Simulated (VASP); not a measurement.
# Si16C15 (a cell with a defect) in VASP: notebook

The runs below take Si16C15 (a cell with a defect) through relaxation of the atoms, with PBE.

All numbers are computed with VASP 6.6.1; they aren't measurements. Logs are shortened: lines on timing, memory, paths and dates and some standing lists are left out, and cuts for length are marked.

### Step 1. The cell of the first run

The cell holds a defect, 31 atoms: a = 7.586 Å, b = 7.586 Å, c = 7.586 Å, α = 109.47°, β = 109.47°, γ = 109.47°.

### Step 2. Relaxation of the atoms, PBE, collinear spin (atoms taken out)

Contents of INCAR:

```
PREC = Accurate
ENCUT = 520
EDIFF = 1E-7
ISMEAR = 0
SIGMA = 0.01
LREAL = Auto
LASPH = T
NELM = 150
ALGO = Normal
ISIF = 2
LWAVE = F
LCHARG = F
ISPIN = 2
MAGMOM = 0.25 0 0.25 0.25 0 0 0 0 0 0 0 0.25 0 0 0 0 0 0 0 0 0 0 0 0 0 0 0 0 0 0 0
LORBIT = 11
GGA = PE
IBRION = 2
NSW = 65
EDIFFG = -0.025
NELECT = 121.0
KPAR = 2
```

Contents of KPOINTS:

```
Automatic mesh
0
Gamma
  2 2 2
  0.5 0.5 0.5
```

Contents of POSCAR:

```
Si16C15
1.0
   -4.3797259407     -4.3797259407      4.3797259407
    4.3797259407     -4.3797259407     -4.3797259407
    4.3797259407      4.3797259407      4.3797259407
Si C
16 15
Direct
    0.2500000000      0.7660471784      0.2500000000
    0.0013942591      0.7506633230      0.5006633230
    0.5160471784      0.5000000000      0.2500000000
    0.2500000000      0.5000000000      0.5160471784
   -0.0006633230      0.5000000000      0.7507309361
    0.7492690639      0.7486057409      0.7492690639
    0.5006633230      0.7506633230      0.0013942591
   -0.0006633230      0.0007309361      0.2500000000
    0.7507309361      0.2493366770      0.2500000000
    0.5006633230      0.2513942591      0.5006633230
    0.2500000000      0.2493366770      0.7507309361
   -0.0160471784      0.2339528216     -0.0160471784
    0.7507309361      0.5000000000     -0.0006633230
    0.7492690639     -0.0007309361      0.4986057409
    0.4986057409     -0.0007309361      0.7492690639
    0.2500000000      0.0007309361     -0.0006633230
   -0.0006933166      0.5000000000      0.4980694848
    0.4980694848      0.2493066834      0.2500000000
    0.2500000000      0.2493066834      0.4980694848
    0.0019305152      0.2519305152      0.7512371985
    0.7500000000      0.5000000000      0.7500000000
    0.4980694848      0.5000000000     -0.0006933166
    0.9993066834      0.7480694848      0.2500000000
    0.7500000000      0.0000000000      0.2500000000
    0.5006933166     -0.0012371985      0.5006933166
    0.2500000000      0.0000000000      0.7500000000
    0.0019305152      0.0012371985      0.0019305152
    0.7512371985      0.2519305152      0.0019305152
    0.7487628015      0.7506933166      0.5006933166
    0.5006933166      0.7506933166      0.7487628015
    0.2500000000      0.7480694848     -0.0006933166
```

Potentials or basis: VASP PAW PBE potentials, release 64 (Si, C).

Run with:

```bash
$ cat potpaw_PBE.64/Si/POTCAR potpaw_PBE.64/C/POTCAR > POTCAR
$ mpirun -np 4 vasp_std > vasp.out
```

OUTCAR:

```text
PREC = Accurate
   ENCUT = 520
   EDIFF = 1E-7
   ISMEAR = 0
   LREAL = Auto
   LASPH = T
   NELM = 150
   ISIF = 2
   ISPIN = 2
   LORBIT = 11
   GGA = PE
   IBRION = 2
   NSW = 65
   EDIFFG = -0.025
   NELECT = 121.0

 ion  position               nearest neighbor table
   1  0.250  0.766  0.250-  23 1.86  31 1.86  25 1.86  16 3.01   8 3.01  10 3.01   2 3.09   7 3.09
                            14 3.09  15 3.09   5 3.09  13 3.09
   2  0.001  0.751  0.501-  26 1.89  23 1.89  17 1.89  29 1.92   3 3.01  15 3.08  16 3.09  11 3.09
                             4 3.09   1 3.09   8 3.10   5 3.10   6 3.10  14 3.10  13 3.11   9 3.11
   3  0.516  0.500  0.250-  18 1.86  22 1.86  29 1.86  13 3.01   9 3.01   2 3.01   7 3.09  10 3.09
                            14 3.09   6 3.09  16 3.09  11 3.09
   4  0.250  0.500  0.516-  17 1.86  19 1.86  30 1.86  11 3.01   5 3.01   7 3.01   2 3.09  10 3.09
                            15 3.09   6 3.09   8 3.09   9 3.09
   5  0.999  0.500  0.751-  21 1.89  20 1.89  31 1.89  17 1.92   4 3.01  13 3.08   6 3.09  10 3.09
                            12 3.09   1 3.09  16 3.10   9 3.10   2 3.10  14 3.10   7 3.11  11 3.11
   6  0.749  0.749  0.749-  21 1.89  29 1.89  30 1.89  27 1.92  12 3.01  10 3.08   5 3.09  13 3.09
                             3 3.09   4 3.09  16 3.10   8 3.10   7 3.10   2 3.10  14 3.11  15 3.11
   7  0.501  0.751  0.001-  24 1.89  22 1.89  31 1.89  30 1.92   4 3.01  14 3.08   9 3.09   8 3.09
                             1 3.09   3 3.09  13 3.10  16 3.10  15 3.10   6 3.10  11 3.11   5 3.11
   8  0.999  0.001  0.250-  24 1.89  27 1.89  19 1.89  23 1.92   1 3.01   9 3.08  14 3.09   7 3.09
                            12 3.09   4 3.09  11 3.10   2 3.10   6 3.10  13 3.10  10 3.11  16 3.11
   9  0.751  0.249  0.250-  24 1.89  28 1.89  17 1.89  18 1.92   3 3.01   8 3.08  14 3.09   7 3.09
[... 16 lines left out ...]
  18  0.498  0.249  0.250-   3 1.86  10 1.89  16 1.89   9 1.92
  19  0.250  0.249  0.498-   4 1.86  10 1.89   8 1.89  11 1.92
  20  0.002  0.252  0.751-  12 1.86   5 1.89  11 1.89  14 1.92
  21  0.750  0.500  0.750-   6 1.89  10 1.89   5 1.89  13 1.89
  22  0.498  0.500  0.999-   3 1.86   7 1.89  11 1.89  13 1.92
  23  0.999  0.748  0.250-   1 1.86   2 1.89  13 1.89   8 1.92
  24  0.750  0.000  0.250-  14 1.89   7 1.89   9 1.89   8 1.89
  25  0.501  0.999  0.501-   1 1.86  14 1.89  15 1.89  10 1.92
  26  0.250  0.000  0.750-  15 1.89   2 1.89  11 1.89  16 1.89
  27  0.002  0.001  0.002-  12 1.86   8 1.89  16 1.89   6 1.92
  28  0.751  0.252  0.002-  12 1.86  13 1.89   9 1.89  15 1.92
  29  0.749  0.751  0.501-   3 1.86   6 1.89  14 1.89   2 1.92
  30  0.501  0.751  0.749-   4 1.86   6 1.89  15 1.89   7 1.92
  31  0.250  0.748  0.999-   1 1.86   7 1.89   5 1.89  16 1.92

  LATTYP: Found a body centered cubic cell.
 ALAT       =     8.7594518814

  Lattice vectors:

 A1 = (  -4.3797259407,  -4.3797259407,   4.3797259407)
 A2 = (   4.3797259407,  -4.3797259407,  -4.3797259407)
 A3 = (   4.3797259407,   4.3797259407,   4.3797259407)

Analysis of symmetry for initial positions (statically):
=====================================================================
[... 228 lines left out ...]

  FORCE on cell =-STRESS in cart. coord.  units (eV):
  Direction    XX          YY          ZZ          XY          YZ          ZX
  --------------------------------------------------------------------------------------
  -------------------------------------------------------------------------------------
  Total      -33.4885005    -33.4885005    -33.4885005      0.0000000     -0.0000000      0.0000000
  in kB     -159.6634415   -159.6634415   -159.6634415      0.0000000     -0.0000000      0.0000000
  external PRESSURE =    -159.6634415 kB  Pullay stress =       0.0000000 kB
[... 442 lines left out ...]
--------------------------------------- Ionic step        8  -------------------------------------------

 number of electron     120.9999990 magnetization       0.5000000

 Free energy of the ion-electron system (eV)
  ---------------------------------------------------
  ext. energy  EPLUGINS =         0.00000000
  ---------------------------------------------------
  free energy    TOTEN  =      -253.60010149 eV

  energy without entropy =     -253.59817321  energy(sigma->0) =     -253.59913735

 E-fermi :   7.5657     XC(G=0): -11.0490

 val. band max:        7.5626728265   @ k =  -0.2500   0.2500   0.2500
 cond. band min:       7.7841917855   @ k =  -0.2500   0.2500   0.2500
 fundamental gap:      0.2215189589
 Fermi energy:         7.5657185285

 spin component 1

 k-point     1 :       0.2500    0.2500    0.2500
  band No.  band energies     occupation
      1      -6.4058      1.00000
      2      -6.4058      1.00000
      3      -6.4058      1.00000
      4      -6.0356      1.00000
      5      -3.8007      1.00000
      6      -3.8007      1.00000
[... 139 lines left out ...]
     71      12.9172      0.00000
     72      13.1476      0.00000
 Fermi energy:         7.5657185285

 spin component 2

 k-point     1 :       0.2500    0.2500    0.2500
  band No.  band energies     occupation
      1      -6.3922      1.00000
      2      -6.3922      1.00000
      3      -6.3922      1.00000
      4      -6.0176      1.00000
      5      -3.7831      1.00000
      6      -3.7831      1.00000
[... 139 lines left out ...]
     71      12.9284      0.00000
     72      13.1669      0.00000
 [bands above 72 left out]

------------------------ aborting loop because EDIFF is reached ----------------------------------------

  FORCE on cell =-STRESS in cart. coord.  units (eV):
  Direction    XX          YY          ZZ          XY          YZ          ZX
  --------------------------------------------------------------------------------------
  -------------------------------------------------------------------------------------
  Total      -29.9334580    -29.9334580    -29.9334580      0.0000000      0.0000000     -0.0000000
  in kB     -142.7140315   -142.7140315   -142.7140315      0.0000000      0.0000000     -0.0000000
  external PRESSURE =    -142.7140315 kB  Pullay stress =       0.0000000 kB
[... 46 lines left out ...]
  FREE ENERGIE OF THE ION-ELECTRON SYSTEM (eV)
  ---------------------------------------------------
  free  energy   TOTEN  =      -253.6001014908 eV

  energy  without entropy=     -253.5981732118  energy(sigma->0) =     -253.59913735

 reached required accuracy - stopping structural energy minimisation

 total charge

# of ion       s       p       d       tot
------------------------------------------
    1        0.738   0.893   0.000   1.631
    2        0.698   0.932   0.000   1.630
    3        0.738   0.893   0.000   1.631
    4        0.738   0.893   0.000   1.631
    5        0.698   0.932   0.000   1.630
    6        0.698   0.932   0.000   1.630
[... 23 lines left out ...]
   30        0.839   1.675   0.000   2.514
   31        0.839   1.675   0.000   2.514
--------------------------------------------------
tot         23.899  39.902   0.000  63.801

 magnetization (x)

# of ion       s       p       d       tot
------------------------------------------
    1        0.002   0.018   0.000   0.019
    2       -0.000   0.002   0.000   0.002
    3        0.002   0.018   0.000   0.019
    4        0.002   0.018   0.000   0.019
    5       -0.000   0.002   0.000   0.002
    6       -0.000   0.002   0.000   0.002
[... 23 lines left out ...]
   30        0.000   0.004   0.000   0.004
   31        0.000   0.004   0.000   0.004
--------------------------------------------------
tot          0.010   0.174   0.000   0.184
```

CONTCAR:

```text
Si16C15
   1.00000000000000
    -4.3797259407000002   -4.3797259407000002    4.3797259407000002
     4.3797259407000002   -4.3797259407000002   -4.3797259407000002
     4.3797259407000002    4.3797259407000002    4.3797259407000002
  Si              C
    16    15
Direct
     0.2500000000000000    0.7818307624189226    0.2500000000000000
     0.0034638391132314    0.7514432591381814    0.5014432591381813
     0.5318307624189226    0.5000000000000000    0.2500000000000000
     0.2500000000000000    0.5000000000000000    0.5318307624189226
     0.9985567408618187    0.5000000000000000    0.7520205799750428
     0.7479794200249572    0.7465361608867687    0.7479794200249572
[... 23 lines left out ...]
     0.5016430567609323    0.7516430567609323    0.7500458313846720
     0.2500000000000000    0.7484027745237378    0.9983569432390677

  0.00000000E+00  0.00000000E+00  0.00000000E+00
  0.00000000E+00  0.00000000E+00  0.00000000E+00
  0.00000000E+00  0.00000000E+00  0.00000000E+00
  0.00000000E+00  0.00000000E+00  0.00000000E+00
  0.00000000E+00  0.00000000E+00  0.00000000E+00
  0.00000000E+00  0.00000000E+00  0.00000000E+00
[... 23 lines left out ...]
  0.00000000E+00  0.00000000E+00  0.00000000E+00
  0.00000000E+00  0.00000000E+00  0.00000000E+00
```

Wall time 3.2 min (4 MPI ranks of Intel Xeon 6975P-C (Granite Rapids), shared host); peak memory 0.4 GiB.

Results:

* Free energy: -253.6001 eV
* Energy gained by relaxing: 7.9 meV/atom
* Ionic steps: 8
* Largest force after relaxing: 0.019 eV/Å
* Net moment: 0.50 μB per cell
* Valence electrons inside the program's atomic spheres: Si 1.63; C 2.51, 2.52 (each value once)

Forces on the atoms (eV/Å):
```
Si   0.007 -0.007 -0.007
Si  -0.016  0.008 -0.008
Si  -0.007 -0.007  0.007
Si   0.007  0.007  0.007
Si  -0.008 -0.008  0.016
Si   0.008 -0.008 -0.016
Si  -0.008  0.016 -0.008
Si  -0.008 -0.016  0.008
Si   0.008 -0.016 -0.008
Si  -0.008  0.008 -0.016
Si   0.016 -0.008 -0.008
Si  -0.007  0.007 -0.007
Si   0.008  0.008  0.016
Si   0.008  0.016  0.008
Si  -0.016 -0.008  0.008
Si   0.016  0.008  0.008
C   -0.002 -0.002  0.018
C    0.002 -0.018 -0.002
C    0.018 -0.002 -0.002
C    0.002  0.018  0.002
C    0.000  0.000  0.000
C    0.002  0.002  0.018
C   -0.002 -0.018  0.002
C    0.000  0.000  0.000
C   -0.002  0.002 -0.018
C    0.000  0.000  0.000
C    0.002 -0.002 -0.018
C   -0.018 -0.002  0.002
C   -0.018  0.002 -0.002
C   -0.002  0.018 -0.002
C    0.018  0.002  0.002
```

Step by step:
| step | energy change (eV) | largest force (eV/Å) | pressure (GPa) |
| --- | --- | --- | --- |
| 1 | 0.0000 | 0.8133 | -15.97 |
| 2 | -0.1256 | 0.5892 | -15.31 |
| 3 | -0.1424 | 0.3972 | -15.06 |
| 4 | -0.2176 | 0.2266 | -14.58 |
| 5 | -0.2283 | 0.2320 | -14.32 |
| 6 | -0.2424 | 0.0605 | -14.29 |
| 7 | -0.2430 | 0.0494 | -14.29 |
| 8 | -0.2437 | 0.0191 | -14.27 |

Final structure:
```xyz
31
Lattice="-4.3797 -4.3797 4.3797 4.3797 -4.3797 -4.3797 4.3797 4.3797 4.3797" Properties=species:S:1:pos:R:3 pbc="T T T"
Si    3.4242   -3.4242   -1.2343
Si    5.4721   -1.1101   -1.0798
Si    0.9555   -3.4242    1.2343
Si    3.4242   -0.9555    1.2343
Si    1.1101   -3.2696    5.4772
Si    3.2696   -3.2696    3.2823
Si    1.1101   -5.4721   -1.0798
Si   -3.2696   -3.2873    5.4595
Si   -1.1101   -3.2873    3.3000
Si    1.1101   -1.1101    3.2823
Si    3.2873    1.1101    3.3000
Si    0.9555   -0.9555    7.5251
Si    3.2696   -1.1101    5.4772
Si    3.2696   -5.4721    1.0798
Si    5.4721   -3.2696    1.0798
Si    3.2873    3.2696    5.4595
C     0.0002   -4.3795    4.3655
C    -0.0002   -2.1757    2.1901
C     2.1757    0.0002    2.1901
C     4.3795    2.1757    2.1897
C     2.1899   -2.1899    4.3797
C     4.3795   -0.0002    4.3655
C     0.0002   -6.5554    2.1897
C    -2.1899   -2.1899    4.3797
C     0.0002   -0.0002    4.3939
C     2.1899    2.1899    4.3797
C     4.3795   -4.3795   -4.3655
C    -2.1757   -4.3795    2.1897
C     2.2041   -4.3799    2.1901
C     4.3799   -2.2041    2.1901
C     6.5554   -0.0002    2.1897
```

Caveat: the k points lie up to 0.51 Å⁻¹ apart; the cell carries a net charge on a neutralising background, which shifts energy and pressure; the cell differs from its parent crystal (atoms taken out); the cell is charged against a uniform background, so pressure and absolute levels hang on convention.

(Part 1 of 3 ends here.)
